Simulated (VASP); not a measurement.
# Al (Fm-3m) in VASP: single point with PBEsol

Aim: the single point of Al with PBEsol.

Program: VASP 6.6.1. These are calculated values, not measurements. Logs are shortened: lines on timing, memory, paths and dates and some standing lists are left out, and cuts for length are marked.

## 1. The cell of the first run

Symmetry: Fm-3m, No. 225, cubic system. The conventional cell has a = 4.050 Å, b = 4.050 Å, c = 4.050 Å, α = 90.00°, β = 90.00°, γ = 90.00°. Al (site symmetry m-3m) has 12 Al at 2.86 Å within 3.8 Å.

## 2. Single point, PBEsol

The input, INCAR:

```
SYSTEM = Al
PREC     = Accurate       ! precision mode
ENCUT    = 500            ! plane-wave cutoff, eV
EDIFF    = 1E-6           ! SCF threshold, eV
ISMEAR   = -1             ! smearing method
SIGMA    = 0.1            ! smearing width, eV
LREAL    = .FALSE.        ! projectors in reciprocal space
LASPH    = .TRUE.         ! aspherical terms in the spheres
NELM     = 120            ! most SCF steps
ALGO     = Normal         ! electronic algorithm
ISIF     = 2              ! what is computed and relaxed
LWAVE    = .FALSE.        ! write WAVECAR
LCHARG   = .FALSE.        ! write CHGCAR
GGA      = PS             ! functional
NBANDS   = 8              ! bands
GGA_COMPAT= .FALSE.
```

The input, KPOINTS:

```
Automatic mesh
0
G
  17 17 17
  0 0 0
```

The input, POSCAR:

```
Al
1.0
    0.0000000000      2.0248050000      2.0248050000
    2.0248050000      0.0000000000      2.0248050000
    2.0248050000      2.0248050000      0.0000000000
Al
1
Direct
    0.0000000000      0.0000000000      0.0000000000
```

Potentials or basis: VASP PAW PBE potentials, release 64 (Al).

Started as:

```console
$ cat potpaw_PBE.64/Al/POTCAR > POTCAR
$ mpirun -np 1 vasp_std > vasp.out
```

OUTCAR:

```text
SYSTEM = Al
   PREC = Accurate
   ENCUT = 500
   EDIFF = 1E-6
   ISMEAR = -1
   LREAL = .FALSE.
   LASPH = .TRUE.
   NELM = 120
   ISIF = 2
   GGA = PS

 ion  position               nearest neighbor table
   1  0.000  0.000  0.000-

  LATTYP: Found a face centered cubic cell.
 ALAT       =     4.0496100000

  Lattice vectors:

 A1 = (   0.0000000000,   2.0248050000,   2.0248050000)
 A2 = (   2.0248050000,   0.0000000000,   2.0248050000)
 A3 = (   2.0248050000,   2.0248050000,   0.0000000000)

Analysis of symmetry for initial positions (statically):
=====================================================================
 Subroutine PRICEL returns:
 Original cell was already a primitive cell.

 Routine SETGRP: Setting up the symmetry group for a
 face centered cubic supercell.

 Subroutine GETGRP returns: Found 48 space group operations
 (whereof 48 operations were pure point group operations)
 out of a pool of 48 trial point group operations.

The static configuration has the point symmetry O_h .

Analysis of symmetry for dynamics (positions and initial velocities):
=====================================================================
 Subroutine PRICEL returns:
 Original cell was already a primitive cell.

 Routine SETGRP: Setting up the symmetry group for a
 face centered cubic supercell.

 Subroutine GETGRP returns: Found 48 space group operations
 (whereof 48 operations were pure point group operations)
 out of a pool of 48 trial point group operations.

The dynamic configuration has the point symmetry O_h .

 Subroutine INISYM returns: Found 48 space group operations
 (whereof 48 operations are pure point group operations),
 and found     1 'primitive' translations

----------------------------------------------------------------------------------------

                                     Primitive cell

  volume of cell :      16.6027

  direct lattice vectors                    reciprocal lattice vectors
     0.000000000  2.024805000  2.024805000    -0.246937359  0.246937359  0.246937359
     2.024805000  0.000000000  2.024805000     0.246937359 -0.246937359  0.246937359
     2.024805000  2.024805000  0.000000000     0.246937359  0.246937359 -0.246937359

  length of vectors
     2.863506692  2.863506692  2.863506692     0.427708053  0.427708053  0.427708053

  position of ions in fractional coordinates (direct lattice)
     0.000000000  0.000000000  0.000000000

  ion indices of the primitive-cell ions
   primitive index   ion index
                 1           1

----------------------------------------------------------------------------------------

 KPOINTS: Automatic mesh

Automatic generation of k-mesh.
 Grid dimensions read from file:
 generate k-points for:   17   17   17

 Generating k-lattice:

  Cartesian coordinates                     Fractional coordinates (reciprocal lattice)
    -0.014525727  0.014525727  0.014525727     0.058823529  0.000000000  0.000000000
     0.014525727 -0.014525727  0.014525727     0.000000000  0.058823529  0.000000000
     0.014525727  0.014525727 -0.014525727     0.000000000  0.000000000  0.058823529

  Length of vectors
     0.025159297  0.025159297  0.025159297

  Shift w.r.t. Gamma in fractional coordinates (k-lattice)
     0.000000000  0.000000000  0.000000000

 Subroutine IBZKPT returns following result:
 ===========================================

 Found    165 irreducible k-points:

 Following reciprocal coordinates:
            Coordinates               Weight
  0.000000  0.000000  0.000000      1.000000
  0.058824  0.000000  0.000000      8.000000
  0.117647  0.000000  0.000000      8.000000
  0.176471  0.000000  0.000000      8.000000
  0.235294  0.000000  0.000000      8.000000
  0.294118  0.000000  0.000000      8.000000
[... 16 lines left out ...]
 -0.176471  0.058824  0.000000     24.000000
 -0.117647  0.058824  0.000000     24.000000
 [... further k-points ...]
   k-points           NKPTS =    165   k-points in BZ     NKDIM =    165   number of bands    NBANDS=      8
   number of dos      NEDOS =    301   number of ions     NIONS =      1
   total plane-waves  NPLWV =  13824
   dimension x,y,z NGX =    24 NGY =   24 NGZ =   24
   dimension x,y,z NGXF=    48 NGYF=   48 NGZF=   48
   ions per type =               1
   NGX,Y,Z   is equivalent  to a cutoff of  13.93, 13.93, 13.93 a.u.
   NGXF,Y,Z  is equivalent  to a cutoff of  27.87, 27.87, 27.87 a.u.
 SYSTEM =  Al
   PREC   = accura    normal or accurate (medium, high low for compatibility)
   ISTART =      0    job   : 0-new  1-cont  2-samecut
   ICHARG =      2    charge: 1-file 2-atom 10-const
   ISPIN  =      1    spin polarized calculation?
   LNONCOLLINEAR =      F non collinear calculations
   LSORBIT =      F    spin-orbit coupling
   LASPH  =      T    aspherical Exc in radial PAW
   ENCUT  =  500.0 eV  36.75 Ry    6.06 a.u.   5.22  5.22  5.22*2*pi/ulx,y,z
   NELM   =    120;   NELMIN=  2; NELMDL= -5     # of ELM steps
   EDIFF  = 0.1E-05   stopping-criterion for ELM
   LREAL  =      F    real-space projection
   EDIFFG = 0.1E-04   stopping-criterion for IOM
   NSW    =      0    number of steps for IOM
   IBRION =     -1    ionic relax: 0-MD 1-quasi-New 2-CG
   NFREE  =      0    steps in history (QN), initial steepest desc. (CG)
   ISIF   =      2    stress and relaxation
   ISYM   =      2    0-nonsym 1-usesym 2-fastsym
   POTIM  = 0.5000    time-step for ionic-motion
   TEBEG  =    0.0;   TEEND  =   0.0 temperature during run
   PSTRESS=    0.0 pullay stress
   NELECT =       3.0000    total number of electrons
   NUPDOWN=      -1.0000    fix difference up-down
   EMIN   =  10.00;   EMAX   =-10.00  energy-range for DOS
   EFERMI =   0.00;   METHOD = LEGACY
   ISMEAR =    -1;   SIGMA  =   0.10  broadening in eV -4-tet -1-fermi 0-gaus
   EFERMI_NEDOS =   21; number of points for ismear=-14 and -15
   IALGO  =     38    algorithm
   IMIX   =      4    mixing-type and parameters
     AMIX     =   0.40;   BMIX     =  1.00
     AMIX_MAG =   1.60;   BMIX_MAG =  1.00
  volume/ion in A,a.u.               =      16.60       112.04
  Fermi-wavevector in a.u.,A,eV,Ry     =   0.925526  1.748991 11.654733  0.856599
  Thomas-Fermi vector in A             =   2.051390
   LORBIT       =      0    0 simple, 1 ext, 2 COOP (PROOUT), +10 PAW based schemes
   GGA     = PS    functional components
   LHFCALC =     F    Hartree Fock is set to
   AEXX    =    0.0000 exact exchange contribution
   IVDW    =     0    specifies the selected vdW correction
   LEPSILON=     F    determine dielectric tensor
   LRPA    =     F    only Hartree local field effects (RPA)
 non-spin polarized calculation
  energy-cutoff  :      500.00
  volume of cell :       16.60
 maximum number of plane-waves:       440
 NGX is ok and might be reduce to    24

 number of electron       3.0000000 magnetization

 Free energy of the ion-electron system (eV)
  ---------------------------------------------------
  ext. energy  EPLUGINS =         0.00000000
  ---------------------------------------------------
  free energy    TOTEN  =        -4.09847188 eV

  energy without entropy =       -4.08579919  energy(sigma->0) =       -4.09213553

 E-fermi :   7.8742     XC(G=0): -10.2342

 val. band max:        7.8450427865   @ k =  -0.3529   0.3529   0.0000
 cond. band min:       7.8895468624   @ k =  -0.3529   0.4706   0.1765
 fundamental gap:      0.0445040759
 Fermi energy:         7.8742202634

 k-point     1 :       0.0000    0.0000    0.0000
  band No.  band energies     occupation
      1      -3.2015      2.00000
      2      20.4468      0.00000
      3      20.4468      0.00000
      4      20.4468      0.00000
      5      21.8911      0.00000
      6      21.8911      0.00000
      7      21.8911      0.00000
      8      24.3246      0.00000

 k-point     2 :       0.0588    0.0000    0.0000
  band No.  band energies     occupation
      1      -3.1078      2.00000
      2      18.8055      0.00000
      3      20.1003      0.00000
      4      20.1003      0.00000
      5      22.3827      0.00000
      6      22.3827      0.00000
      7      22.5009      0.00000
      8      25.2905      0.00000

 k-point     3 :       0.1176    0.0000    0.0000
  band No.  band energies     occupation
      1      -2.8272      2.00000
      2      16.4558      0.00000
      3      19.5584      0.00000
      4      19.5584      0.00000
      5      22.5442      0.00000
      6      23.3164      0.00000
      7      23.3164      0.00000
      8      25.5855      0.00000

 k-point     4 :       0.1765    0.0000    0.0000
  band No.  band energies     occupation
      1      -2.3608      2.00000
      2      14.1076      0.00000
      3      19.1037      0.00000
      4      19.1037      0.00000
      5      22.3693      0.00000
      6      23.7492      0.00000
      7      23.7492      0.00000
      8      25.1419      0.00000

 k-point     5 :       0.2353    0.0000    0.0000
  band No.  band energies     occupation
      1      -1.7104      2.00000
      2      11.8518      0.00000
      3      18.7859      0.00000
      4      18.7859      0.00000
      5      22.2031      0.00000
      6      22.8184      0.00000
      7      22.8184      0.00000
      8      26.2995      0.00000
[... 177 lines left out ...]
 k-point    22 :      -0.2353    0.0588    0.0000
  band No.  band energies     occupation
      1      -1.3709      2.00000
      2      11.1929      0.00000
      3      16.9472      0.00000
      4      19.9748      0.00000
      5      21.3711      0.00000
      6      22.7201      0.00000
      7      22.9646      0.00000
      8      25.6631      0.00000

 k-point    23 :      -0.1765    0.0588    0.0000
  band No.  band energies     occupation
      1      -2.0817      2.00000
      2      13.3969      0.00000
      3      17.2379      0.00000
      4      20.2232      0.00000
      5      22.4393      0.00000
      6      22.9104      0.00000
      7      23.9688      0.00000
      8      24.3115      0.00000

 k-point    24 :      -0.1176    0.0588    0.0000
  band No.  band energies     occupation
      1      -2.6093      2.00000
      2      15.6828      0.00000
      3      17.6987      0.00000
      4      20.5599      0.00000
      5      22.6198      0.00000
      6      23.0221      0.00000
      7      24.1924      0.00000
      8      24.3619      0.00000

 [... further k-points ...]

------------------------ aborting loop because EDIFF is reached ----------------------------------------

  FORCE on cell =-STRESS in cart. coord.  units (eV):
  Direction    XX          YY          ZZ          XY          YZ          ZX
  --------------------------------------------------------------------------------------
  -------------------------------------------------------------------------------------
  Total       -0.2011966     -0.2011966     -0.2011966      0.0000000      0.0000000     -0.0000000
  in kB      -19.4156320    -19.4156320    -19.4156320      0.0000000      0.0000000     -0.0000000
  external PRESSURE =     -19.4156320 kB  Pullay stress =       0.0000000 kB

 VOLUME and BASIS-vectors are now :
 -----------------------------------------------------------------------------
  energy-cutoff  :      500.00
  volume of cell :       16.60
      direct lattice vectors                 reciprocal lattice vectors
     0.000000000  2.024805000  2.024805000    -0.246937359  0.246937359  0.246937359
     2.024805000  0.000000000  2.024805000     0.246937359 -0.246937359  0.246937359
     2.024805000  2.024805000  0.000000000     0.246937359  0.246937359 -0.246937359

 POSITION                                       TOTAL-FORCE (eV/Angst)
 -----------------------------------------------------------------------------------
      0.00000      0.00000      0.00000         0.000000     -0.000000      0.000000
 -----------------------------------------------------------------------------------
    total drift:                                0.000000     -0.000000      0.000000

  FREE ENERGIE OF THE ION-ELECTRON SYSTEM (eV)
  ---------------------------------------------------
  free  energy   TOTEN  =        -4.0984718845 eV

  energy  without entropy=       -4.0857991853  energy(sigma->0) =       -4.09213553
```

It took 6.7 s on 1 thread of Intel Xeon 8481C, shared host; peak memory 0.14 GiB.

Results:

```yaml
Free_energy: -4.0985 eV
Pressure: -1.9 GPa
Band_gap_on_the_k_mesh: zero (an odd number of electrons rules out a gap without spin polarisation)
```

Levels at points of the mesh, in eV from the Fermi level:
```csv
k point,band 1,band 2,band 3,band 4,band 5
"(0.00, 0.00, 0.00)",-11.08,12.57,12.57,12.57,14.02
```

Caveat: the PAW data sets were made with another functional, which shifts forces and pressure a little.

The gap in the log of VASP goes by the Fermi energy; the results here count the filled bands.